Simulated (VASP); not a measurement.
A run of VASP 6.6.1:

File INCAR:

```
SYSTEM = WSeS
ALGO     = Normal         ! electronic algorithm
DIPOL    = 0.5 0.5 0.500
EDIFF    = 1E-6           ! SCF threshold, eV
ENCUT    = 400            ! plane-wave cutoff, eV
GGA      = PE             ! functional
GGA_COMPAT= .FALSE.      
IDIPOL   = 3            
ISIF     = 2              ! what is computed and relaxed
ISMEAR   = 0              ! smearing method
IVDW     = 12             ! dispersion correction
LASPH    = .TRUE.         ! aspherical terms in the spheres
LCHARG   = .TRUE.         ! write CHGCAR
LDIPOL   = .TRUE.       
LELF     = .TRUE.         ! ELF
LREAL    = .FALSE.        ! projectors in reciprocal space
LVACPOTAV= .TRUE.       
LVHAR    = .TRUE.       
LWAVE    = .FALSE.        ! write WAVECAR
NBANDS   = 20             ! bands
NELM     = 120            ! most SCF steps
NELMDL   = -8           
PREC     = Accurate       ! precision mode
SIGMA    = 0.02           ! smearing width, eV
```

File KPOINTS:

```
k-points
0
G
  12 12 1
  0 0 0
```

The input POSCAR:

```
WSeS
1.0
    3.2640000000      0.0000000000      0.0000000000
   -1.6320000000      2.8267069180      0.0000000000
    0.0000000000      0.0000000000     32.0000000000
W S Se
1 1 1
Direct
    0.0000000000      0.0000000000      0.5017845932
    0.3333333333      0.6666666667      0.5491461738
    0.3333333333      0.6666666667      0.4490211738
```

Potentials or basis: VASP PAW PBE potentials, release 64 (W_sv, S, Se).

Command:

```console
$ cat potpaw_PBE.64/W_sv/POTCAR potpaw_PBE.64/S/POTCAR potpaw_PBE.64/Se/POTCAR > POTCAR
$ mpirun -np 1 vasp_std > vasp.out
```

Hardware: 1 thread of Intel Xeon 8481C (shared host).

Task: Estimate the wall time of this run.

Result: Wall time 5 min on 1 thread of Intel Xeon 8481C (shared host), peak memory 0.38 GiB. Counts: scf iterations 26, k points 19.
